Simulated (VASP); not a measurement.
CoSi2: single point with PBE

System: CoSi2, a slab with vacuum.

```
CELL_PARAMETERS angstrom
3.95246 0.00000 0.00000
-1.97623 3.42293 0.00000
0.00000 0.00000 19.26312
ATOMIC_POSITIONS crystal
Si 0.00000 0.00000 0.61574
Si 0.33333 0.66667 0.67638
Co 0.66667 0.33333 0.64019
```

```
Program                : VASP 6.6.1
Task                   : single point
Functional             : PBE
Potentials or basis    : VASP PAW PBE potentials, release 64 (Si, Co)
Cutoff                 : 520 eV
k mesh                 : 12 × 12 × 1
Occupations            : methfessel-paxton, width 0.1 eV
Spin                   : no spin polarisation
Dipole correction      : yes
Further INCAR settings : ALGO = Normal; EDIFF = 1e-06; NBANDS = 16; NELMDL = -8
```

```yaml
Largest_force: 0.833 eV/Å
Band_gap_on_the_k_mesh: zero (an odd number of electrons rules out a gap without spin polarisation)
```

Forces on the atoms (eV/Å):
```
Si   0.000  0.000  0.127
Si   0.000  0.000 -0.833
Co   0.000  0.000  0.706
```

Levels at points of the mesh, in eV from the Fermi level:
```
           k point  band 5  band 6  band 7  band 8  band 9  band 10  band 11  band 12  band 13  band 14
(0.00, 0.00, 0.00)   -1.25   -0.98   -0.98    1.77    1.84     1.84     1.91     2.93     2.93     4.47
(0.50, 0.00, 0.00)   -1.95   -1.84   -1.01   -0.85   -0.47     0.70     2.81     3.36     5.86     6.03
```

Wall time 120 s on 1 thread of Intel Xeon 8481C, with other jobs on the host, peak memory 0.36 GiB.

Caveat: an odd number of electrons without spin polarisation forces a metal; a magnetic or distorted state may lie lower. Spin polarisation is off, so any magnetic state and its effect on volume and gap are missing.
